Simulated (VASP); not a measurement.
# SiSn2 in VASP: single point with PBE

Aim: the single point of SiSn2 with PBE.

All numbers are computed with VASP 6.6.1; they aren't measurements. Logs are shortened: lines on timing, memory, paths and dates and some standing lists are left out, and cuts for length are marked.

**1. The cell of the first run**

The cell holds a slab with vacuum, 3 atoms: a = 3.331 Å, b = 3.331 Å, c = 15.133 Å, α = 90.00°, β = 90.00°, γ = 120.00°.

The cell was generated, and may not be a known phase.

**2. Single point, PBE**

File INCAR:

```
PREC = Accurate ; ENCUT = 500
EDIFF = 1E-6 ; ISMEAR = 0
SIGMA = 0.2 ; LREAL = False
LASPH = True ; NELM = 120
ALGO = Normal ; ISIF = 2
LWAVE = False ; LCHARG = False
GGA = PE ; NBANDS = 23
GGA_COMPAT = False
```

File KPOINTS:

```
regular mesh
0
Gamma
  8 8 2
```

File POSCAR:

```
SiSn2
1.0
    3.3307811229     -0.0000000035      0.0000000000
   -1.6653905584      2.8845410687      0.0000000000
    0.0000000000      0.0000000000     15.1331498628
Si Sn
1 2
Direct
    0.0000000000      0.0000000000      0.0000000000
    0.3333333333      0.6666666667      0.1434965880
    0.3333333333      0.6666666667      0.8565034120
```

Potentials or basis: VASP PAW PBE potentials, release 64 (Si, Sn_d).

Command:

```sh
$ cat potpaw_PBE.64/Si/POTCAR potpaw_PBE.64/Sn_d/POTCAR > POTCAR
$ mpirun -np 1 vasp_std > vasp.out
```

OUTCAR:

```text
PREC = Accurate
   ENCUT = 500
   EDIFF = 1E-6
   ISMEAR = 0
   LREAL = False
   LASPH = True
   NELM = 120
   ISIF = 2
   GGA = PE

 ion  position               nearest neighbor table
   1  0.000  0.000  0.000-   2 2.90   3 2.90   2 2.90   3 2.90   2 2.90   3 2.90
   2  0.333  0.667  0.143-   1 2.90   1 2.90   1 2.90
   3  0.333  0.667  0.857-   1 2.90   1 2.90   1 2.90

  LATTYP: Found a hexagonal cell.
 ALAT       =     3.3307811229
 C/A-ratio  =     4.5434236908

  Lattice vectors:

 A1 = (   3.3307811229,  -0.0000000035,   0.0000000000)
 A2 = (  -1.6653905584,   2.8845410687,   0.0000000000)
 A3 = (   0.0000000000,   0.0000000000,  15.1331498628)

Analysis of symmetry for initial positions (statically):
=====================================================================
 Subroutine PRICEL returns:
 Original cell was already a primitive cell.

 Routine SETGRP: Setting up the symmetry group for a
 hexagonal supercell.

 Subroutine GETGRP returns: Found 12 space group operations
 (whereof 12 operations were pure point group operations)
 out of a pool of 24 trial point group operations.

The static configuration has the point symmetry D_3h.

Analysis of symmetry for dynamics (positions and initial velocities):
=====================================================================
 Subroutine PRICEL returns:
 Original cell was already a primitive cell.

 Routine SETGRP: Setting up the symmetry group for a
 hexagonal supercell.

 Subroutine GETGRP returns: Found 12 space group operations
 (whereof 12 operations were pure point group operations)
 out of a pool of 24 trial point group operations.

The dynamic configuration has the point symmetry D_3h.

 Subroutine INISYM returns: Found 12 space group operations
 (whereof 12 operations are pure point group operations),
 and found     1 'primitive' translations

----------------------------------------------------------------------------------------

                                     Primitive cell

  volume of cell :     145.3959

  direct lattice vectors                    reciprocal lattice vectors
     3.330781123 -0.000000003  0.000000000     0.300229875  0.173337799  0.000000000
    -1.665390558  2.884541069  0.000000000     0.000000000  0.346675598  0.000000000
     0.000000000  0.000000000 15.133149863     0.000000000  0.000000000  0.066080096

  length of vectors
     3.330781123  3.330781123 15.133149863     0.346675598  0.346675598  0.066080096

[... 74 lines left out ...]
   LASPH  =      T    aspherical Exc in radial PAW
   ENCUT  =  500.0 eV  36.75 Ry    6.06 a.u.   6.07  6.07 27.59*2*pi/ulx,y,z
   NELM   =    120;   NELMIN=  2; NELMDL= -5     # of ELM steps
   EDIFF  = 0.1E-05   stopping-criterion for ELM
   LREAL  =      F    real-space projection
   EDIFFG = 0.1E-04   stopping-criterion for IOM
   NSW    =      0    number of steps for IOM
   IBRION =     -1    ionic relax: 0-MD 1-quasi-New 2-CG
   NFREE  =      0    steps in history (QN), initial steepest desc. (CG)
   ISIF   =      2    stress and relaxation
   ISYM   =      2    0-nonsym 1-usesym 2-fastsym
   POTIM  = 0.5000    time-step for ionic-motion
   TEBEG  =    0.0;   TEEND  =   0.0 temperature during run
   PSTRESS=    0.0 pullay stress
   NELECT =      32.0000    total number of electrons
   NUPDOWN=      -1.0000    fix difference up-down
   EMIN   =  10.00;   EMAX   =-10.00  energy-range for DOS
   EFERMI =   0.00;   METHOD = LEGACY
   ISMEAR =     0;   SIGMA  =   0.20  broadening in eV -4-tet -1-fermi 0-gaus
   EFERMI_NEDOS =   21; number of points for ismear=-14 and -15
   IALGO  =     38    algorithm
   IMIX   =      4    mixing-type and parameters
     AMIX     =   0.40;   BMIX     =  1.00
     AMIX_MAG =   1.60;   BMIX_MAG =  1.00
  volume/ion in A,a.u.               =      48.47       327.06
  Fermi-wavevector in a.u.,A,eV,Ry     =   0.988418  1.867840 13.292494  0.976971
  Thomas-Fermi vector in A             =   2.119943
   LORBIT       =      0    0 simple, 1 ext, 2 COOP (PROOUT), +10 PAW based schemes
   GGA     = PE    functional components
   LHFCALC =     F    Hartree Fock is set to
   AEXX    =    0.0000 exact exchange contribution
   IVDW    =     0    specifies the selected vdW correction
   LEPSILON=     F    determine dielectric tensor
   LRPA    =     F    only Hartree local field effects (RPA)
 non-spin polarized calculation
 Gauss-broadening in eV      SIGMA  =   0.20
  energy-cutoff  :      500.00
  volume of cell :      145.40
 maximum number of plane-waves:      3724
   NGX = 13   NGY = 13   NGZ = 55

 number of electron      32.0000025 magnetization

 Free energy of the ion-electron system (eV)
  ---------------------------------------------------
  ext. energy  EPLUGINS =         0.00000000
  ---------------------------------------------------
  free energy    TOTEN  =       -11.70870642 eV

  energy without entropy =      -11.64058239  energy(sigma->0) =      -11.67464441

 E-fermi :   1.8791     XC(G=0):  -5.9487

 val. band max:        1.8569914929   @ k =   0.1250   0.1250   0.5000
 cond. band min:       1.9215142442   @ k =   0.3750   0.1250   0.0000
 fundamental gap:      0.0645227512
 Fermi energy:         1.8790523273

 k-point     1 :       0.0000    0.0000    0.0000
  band No.  band energies     occupation
      1     -19.5156      2.00000
      2     -19.5068      2.00000
      3     -19.4913      2.00000
      4     -19.4913      2.00000
      5     -19.4910      2.00000
      6     -19.4910      2.00000
[... 509 lines left out ...]
     22       7.7849      0.00000
     23       8.1523      0.00000

------------------------ aborting loop because EDIFF is reached ----------------------------------------

  FORCE on cell =-STRESS in cart. coord.  units (eV):
  Direction    XX          YY          ZZ          XY          YZ          ZX
  --------------------------------------------------------------------------------------
  -------------------------------------------------------------------------------------
  Total        0.5867400      0.5867400     -0.2914815      0.0000000      0.0000000      0.0000000
  in kB        6.4655296      6.4655296     -3.2119543      0.0000000      0.0000000      0.0000000
  external PRESSURE =       3.2397016 kB  Pullay stress =       0.0000000 kB

 VOLUME and BASIS-vectors are now :
 -----------------------------------------------------------------------------
  energy-cutoff  :      500.00
  volume of cell :      145.40
      direct lattice vectors                 reciprocal lattice vectors
     3.330781123 -0.000000003  0.000000000     0.300229875  0.173337799  0.000000000
    -1.665390558  2.884541069  0.000000000     0.000000000  0.346675598  0.000000000
     0.000000000  0.000000000 15.133149863     0.000000000  0.000000000  0.066080096

 POSITION                                       TOTAL-FORCE (eV/Angst)
 -----------------------------------------------------------------------------------
      0.00000      0.00000      0.00000        -0.000000     -0.000000      0.000000
      0.00000      1.92303      2.17156         0.000000      0.000000     -0.062104
      0.00000      1.92303     12.96159        -0.000000     -0.000000      0.062104
 -----------------------------------------------------------------------------------
    total drift:                                0.000000     -0.000000     -0.000000

  FREE ENERGIE OF THE ION-ELECTRON SYSTEM (eV)
  ---------------------------------------------------
  free  energy   TOTEN  =       -11.7087064225 eV

  energy  without entropy=      -11.6405823938  energy(sigma->0) =      -11.67464441
```

OSZICAR:

```text
N       E                     dE             d eps       ncg     rms          rms(c)
DAV:   1     0.243957162282E+03    0.24396E+03   -0.15630E+04   920   0.149E+03
DAV:   2     0.144882745369E+02   -0.22947E+03   -0.22146E+03   948   0.385E+02
DAV:   3    -0.110695560362E+02   -0.25558E+02   -0.25150E+02  1165   0.134E+02
DAV:   4    -0.119972487748E+02   -0.92769E+00   -0.92642E+00  1081   0.273E+01
[... 10 lines left out ...]
DAV:  15    -0.117086329726E+02   -0.42416E-04   -0.50919E-06   895   0.137E-02    0.555E-03
DAV:  16    -0.117087040777E+02   -0.71105E-04   -0.69226E-06   830   0.114E-02    0.235E-03
DAV:  17    -0.117087051690E+02   -0.10913E-05   -0.29806E-07   815   0.430E-03    0.102E-03
DAV:  18    -0.117087062337E+02   -0.10647E-05   -0.12188E-07   709   0.231E-03    0.412E-04
DAV:  19    -0.117087064225E+02   -0.18884E-06   -0.36390E-08   764   0.111E-03
   1 F= -.11708706E+02 E0= -.11674644E+02  d E =-.681240E-01
```

stdout:

```text
POSCAR found type information on POSCAR SiSn
 POSCAR found :  2 types and       3 ions
 scaLAPACK will be used
 LDA part: xc-table for (Slater+PW92), standard interpolation
 POSCAR, INCAR and KPOINTS ok, starting setup
 FFT: planning ... GRIDC
 FFT: planning ... GRID_SOFT
 FFT: planning ... GRID
 WAVECAR not read
 entering main loop
```

Run time: 73 s. Hardware: 1 thread of Intel Xeon (Emerald Rapids), shared host; peak memory 0.25 GiB.

Results:

```yaml
Free_energy: -11.7087 eV
Largest_force: 0.062 eV/Å
Band_gap_on_the_k_mesh: zero (bands 16 and 17 overlap by 4.61 eV)
```

Forces on the atoms (eV/Å):
```
Si   0.000  0.000  0.000
Sn   0.000  0.000 -0.062
Sn   0.000  0.000  0.062
```

Caveat: there is no dipole correction, which matters where the two faces differ; spin-orbit coupling is left out, which moves the levels of the heavy elements.

The gap in the log of VASP goes by the Fermi energy; the results here count the filled bands.